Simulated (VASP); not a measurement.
# Tl (Fm-3m) in VASP: notebook

Runs on Tl. Level: PBE. Tasks: electric field gradients, density of states.

All numbers are computed with VASP 6.6.1; they aren't measurements. Logs are shortened: lines on timing, memory, paths and dates and some standing lists are left out, and cuts for length are marked.

## 1. The cell of the first run

It takes space group Fm-3m (No. 225, cubic). The conventional cell has a = 4.995 Å, b = 4.995 Å, c = 4.995 Å, α = 90.00°, β = 90.00°, γ = 90.00°. Within 4.6 Å of Tl (site symmetry m-3m) lie 12 Tl at 3.53 Å.

## 2. Electric field gradients, PBE

INCAR reads:

```
PREC = Accurate
ENCUT = 520
EDIFF = 1E-8
ISMEAR = -1
SIGMA = 0.08
LREAL = False
LASPH = True
NELM = 100
ALGO = Normal
ISIF = 2
LWAVE = False
LCHARG = False
GGA = PE
LEFG = True
NBANDS = 12
```

KPOINTS reads:

```
Automatic mesh
0
Gamma
  14 14 14
```

POSCAR reads:

```
Tl
1.0
    0.0000000000      2.4975714861      2.4975714861
    2.4975714861      0.0000000000      2.4975714861
    2.4975714861      2.4975714861      0.0000000000
Tl
1
Direct
    0.0000000000      0.0000000000      0.0000000000
```

Potentials or basis: VASP PAW PBE potentials, release 64 (Tl_d).

Run with:

```bash
> cat potpaw_PBE.64/Tl_d/POTCAR > POTCAR
> mpirun -np 1 vasp_std > vasp.out
```

OUTCAR:

```text
PREC = Accurate
   ENCUT = 520
   EDIFF = 1E-8
   ISMEAR = -1
   LREAL = False
   LASPH = True
   NELM = 100
   ISIF = 2
   GGA = PE

 ion  position               nearest neighbor table
   1  0.000  0.000  0.000-

  LATTYP: Found a face centered cubic cell.
 ALAT       =     4.9951429722

  Lattice vectors:

 A1 = (   0.0000000000,   2.4975714861,   2.4975714861)
 A2 = (   2.4975714861,   0.0000000000,   2.4975714861)
 A3 = (   2.4975714861,   2.4975714861,   0.0000000000)

Analysis of symmetry for initial positions (statically):
=====================================================================
 Subroutine PRICEL returns:
 Original cell was already a primitive cell.

 Routine SETGRP: Setting up the symmetry group for a
 face centered cubic supercell.

 Subroutine GETGRP returns: Found 48 space group operations
 (whereof 48 operations were pure point group operations)
 out of a pool of 48 trial point group operations.

The static configuration has the point symmetry O_h .

Analysis of symmetry for dynamics (positions and initial velocities):
=====================================================================
 Subroutine PRICEL returns:
 Original cell was already a primitive cell.

 Routine SETGRP: Setting up the symmetry group for a
 face centered cubic supercell.

 Subroutine GETGRP returns: Found 48 space group operations
 (whereof 48 operations were pure point group operations)
 out of a pool of 48 trial point group operations.

The dynamic configuration has the point symmetry O_h .

 Subroutine INISYM returns: Found 48 space group operations
 (whereof 48 operations are pure point group operations),
 and found     1 'primitive' translations

----------------------------------------------------------------------------------------

                                     Primitive cell

  volume of cell :      31.1590

  direct lattice vectors                    reciprocal lattice vectors
     0.000000000  2.497571486  2.497571486    -0.200194470  0.200194470  0.200194470
     2.497571486  0.000000000  2.497571486     0.200194470 -0.200194470  0.200194470
     2.497571486  2.497571486  0.000000000     0.200194470  0.200194470 -0.200194470

  length of vectors
     3.532099469  3.532099469  3.532099469     0.346746993  0.346746993  0.346746993

  position of ions in fractional coordinates (direct lattice)
     0.000000000  0.000000000  0.000000000

  ion indices of the primitive-cell ions
   primitive index   ion index
                 1           1

----------------------------------------------------------------------------------------

 KPOINTS: Automatic mesh

Automatic generation of k-mesh.
 Grid dimensions read from file:
 generate k-points for:   14   14   14

 Generating k-lattice:

  Cartesian coordinates                     Fractional coordinates (reciprocal lattice)
    -0.014299605  0.014299605  0.014299605     0.071428571  0.000000000  0.000000000
     0.014299605 -0.014299605  0.014299605     0.000000000  0.071428571  0.000000000
     0.014299605  0.014299605 -0.014299605     0.000000000  0.000000000  0.071428571

  Length of vectors
     0.024767642  0.024767642  0.024767642

  Shift w.r.t. Gamma in fractional coordinates (k-lattice)
     0.000000000  0.000000000  0.000000000

 Subroutine IBZKPT returns following result:
 ===========================================

 Found    104 irreducible k-points:

 Following reciprocal coordinates:
            Coordinates               Weight
  0.000000  0.000000  0.000000      1.000000
  0.071429  0.000000  0.000000      8.000000
  0.142857  0.000000  0.000000      8.000000
  0.214286  0.000000  0.000000      8.000000
  0.285714  0.000000  0.000000      8.000000
  0.357143  0.000000  0.000000      8.000000
[... 16 lines left out ...]
  0.214286  0.142857  0.000000     24.000000
  0.285714  0.142857  0.000000     24.000000
 [... further k-points ...]
   k-points           NKPTS =    104   k-points in BZ     NKDIM =    104   number of bands    NBANDS=     12
   number of dos      NEDOS =    301   number of ions     NIONS =      1
   total plane-waves  NPLWV =  21952
   dimension x,y,z NGX =    28 NGY =   28 NGZ =   28
   dimension x,y,z NGXF=    56 NGYF=   56 NGZF=   56
   ions per type =               1
   NGX,Y,Z   is equivalent  to a cutoff of  13.18, 13.18, 13.18 a.u.
   NGXF,Y,Z  is equivalent  to a cutoff of  26.36, 26.36, 26.36 a.u.
 SYSTEM =  unknown system
   PREC   = accura    normal or accurate (medium, high low for compatibility)
   ISTART =      0    job   : 0-new  1-cont  2-samecut
   ICHARG =      2    charge: 1-file 2-atom 10-const
   ISPIN  =      1    spin polarized calculation?
   LNONCOLLINEAR =      F non collinear calculations
   LSORBIT =      F    spin-orbit coupling
   LASPH  =      T    aspherical Exc in radial PAW
   ENCUT  =  520.0 eV  38.22 Ry    6.18 a.u.   6.57  6.57  6.57*2*pi/ulx,y,z
   NELM   =    100;   NELMIN=  2; NELMDL= -5     # of ELM steps
   EDIFF  = 0.1E-07   stopping-criterion for ELM
   LREAL  =      F    real-space projection
   EDIFFG = 0.1E-06   stopping-criterion for IOM
   NSW    =      0    number of steps for IOM
   IBRION =     -1    ionic relax: 0-MD 1-quasi-New 2-CG
   NFREE  =      0    steps in history (QN), initial steepest desc. (CG)
   ISIF   =      2    stress and relaxation
   ISYM   =      2    0-nonsym 1-usesym 2-fastsym
   POTIM  = 0.5000    time-step for ionic-motion
   TEBEG  =    0.0;   TEEND  =   0.0 temperature during run
   PSTRESS=    0.0 pullay stress
   NELECT =      13.0000    total number of electrons
   NUPDOWN=      -1.0000    fix difference up-down
   EMIN   =  10.00;   EMAX   =-10.00  energy-range for DOS
   EFERMI =   0.00;   METHOD = LEGACY
   ISMEAR =    -1;   SIGMA  =   0.08  broadening in eV -4-tet -1-fermi 0-gaus
   EFERMI_NEDOS =   21; number of points for ismear=-14 and -15
   IALGO  =     38    algorithm
   IMIX   =      4    mixing-type and parameters
     AMIX     =   0.40;   BMIX     =  1.00
     AMIX_MAG =   1.60;   BMIX_MAG =  1.00
  volume/ion in A,a.u.               =      31.16       210.27
  Fermi-wavevector in a.u.,A,eV,Ry     =   1.223286  2.311675 20.360149  1.496429
  Thomas-Fermi vector in A             =   2.358402
   LORBIT       =      0    0 simple, 1 ext, 2 COOP (PROOUT), +10 PAW based schemes
   GGA     = PE    functional components
   LHFCALC =     F    Hartree Fock is set to
   AEXX    =    0.0000 exact exchange contribution
   IVDW    =     0    specifies the selected vdW correction
   LEPSILON=     F    determine dielectric tensor
   LRPA    =     F    only Hartree local field effects (RPA)
 non-spin polarized calculation
  energy-cutoff  :      520.00
  volume of cell :       31.16
 maximum number of plane-waves:       872
 NGX is ok and might be reduce to    28
   NGX = 13   NGY = 13   NGZ = 13

 number of electron      13.0000002 magnetization

 Free energy of the ion-electron system (eV)
  ---------------------------------------------------
  ext. energy  EPLUGINS =         0.00000000
  ---------------------------------------------------
  free energy    TOTEN  =        -2.21289197 eV

  energy without entropy =       -2.19937487  energy(sigma->0) =       -2.20613342

 E-fermi :   5.6898     XC(G=0):  -9.7686

 val. band max:        5.6682599185   @ k =  -0.2857   0.5000   0.2143
 cond. band min:       5.7113558904   @ k =  -0.4286   0.3571   0.1429
 fundamental gap:      0.0430959719
 Fermi energy:         5.6897663267

 k-point     1 :       0.0000    0.0000    0.0000
  band No.  band energies     occupation
      1      -5.7984      2.00000
      2      -5.7984      2.00000
      3      -5.7984      2.00000
      4      -5.5776      2.00000
      5      -5.5776      2.00000
      6      -3.7751      2.00000
      7      15.2670      0.00000
      8      15.2670      0.00000
      9      15.2670      0.00000
     10      16.5297      0.00000
     11      19.0027      0.00000
     12      20.0085      0.00000

 k-point     2 :       0.0714    0.0000    0.0000
  band No.  band energies     occupation
      1      -5.8011      2.00000
      2      -5.7872      2.00000
      3      -5.7872      2.00000
      4      -5.5792      2.00000
      5      -5.5792      2.00000
      6      -3.6742      2.00000
      7      14.0401      0.00000
      8      15.1481      0.00000
      9      15.1481      0.00000
     10      16.4203      0.00000
     11      19.4296      0.00000
     12      20.2196      0.00000
[... 316 lines left out ...]
 k-point    24 :       0.2857    0.1429    0.0000
  band No.  band energies     occupation
      1      -5.8813      2.00000
      2      -5.7198      2.00000
      3      -5.6699      2.00000
      4      -5.6230      2.00000
      5      -5.4755      2.00000
      6      -2.2651      2.00000
      7       9.0458      0.00000
      8      12.4449      0.00000
      9      12.8464      0.00000
     10      15.5422      0.00000
     11      17.2626      0.00000
     12      21.3111      0.00000

 [... further k-points ...]

------------------------ aborting loop because EDIFF is reached ----------------------------------------

  FORCE on cell =-STRESS in cart. coord.  units (eV):
  Direction    XX          YY          ZZ          XY          YZ          ZX
  --------------------------------------------------------------------------------------
  -------------------------------------------------------------------------------------
  Total       -0.0062108     -0.0062108     -0.0062108      0.0000000      0.0000000      0.0000000
  in kB       -0.3193538     -0.3193538     -0.3193538      0.0000000      0.0000000      0.0000000
  external PRESSURE =      -0.3193538 kB  Pullay stress =       0.0000000 kB

 VOLUME and BASIS-vectors are now :
 -----------------------------------------------------------------------------
  energy-cutoff  :      520.00
  volume of cell :       31.16
      direct lattice vectors                 reciprocal lattice vectors
     0.000000000  2.497571486  2.497571486    -0.200194470  0.200194470  0.200194470
     2.497571486  0.000000000  2.497571486     0.200194470 -0.200194470  0.200194470
     2.497571486  2.497571486  0.000000000     0.200194470  0.200194470 -0.200194470

 POSITION                                       TOTAL-FORCE (eV/Angst)
 -----------------------------------------------------------------------------------
      0.00000      0.00000      0.00000        -0.000000      0.000000     -0.000000
 -----------------------------------------------------------------------------------
    total drift:                               -0.000000     -0.000000     -0.000000

  FREE ENERGIE OF THE ION-ELECTRON SYSTEM (eV)
  ---------------------------------------------------
  free  energy   TOTEN  =        -2.2128919723 eV

  energy  without entropy=       -2.1993748654  energy(sigma->0) =       -2.20613342

 Electric field gradients (V/A^2)
---------------------------------------------------------------------
 ion       V_xx      V_yy      V_zz      V_xy      V_xz      V_yz
---------------------------------------------------------------------
   1      -0.000    -0.000    -0.000     0.000     0.000     0.000
---------------------------------------------------------------------

 Electric field gradients after diagonalization (V/A^2)
 (convention: |V_zz| > |V_xx| > |V_yy|)
----------------------------------------------------------------------
 ion       V_xx      V_yy      V_zz     asymmetry (V_yy - V_xx)/ V_zz
----------------------------------------------------------------------
   1      -0.000    -0.000     0.001       0.000
----------------------------------------------------------------------

           NMR quadrupolar parameters

 Cq : quadrupolar parameter    Cq=e*Q*V_zz/h
 eta: asymmetry parameters     (V_yy - V_xx)/ V_zz
 Q  : nuclear electric quadrupole moment in mb (millibarn)
----------------------------------------------------------------------
 ion       Cq(MHz)       eta       Q (mb)
----------------------------------------------------------------------
   1       0.000       0.000       1.000
----------------------------------------------------------------------
```

Run time: 81 s. Hardware: 1 thread of AMD EPYC 7R13, shared host; peak memory 0.15 GiB.

Results:

```
Free energy : -2.2129 eV
Pressure    : 0.0 GPa
```

Caveat: without QUAD_EFG the Cq values of the log hold for a quadrupole moment of 1 mb, not for the nuclei; spin-orbit coupling is left out, which moves the levels of the heavy elements.

(Part 1 of 3 ends here.)
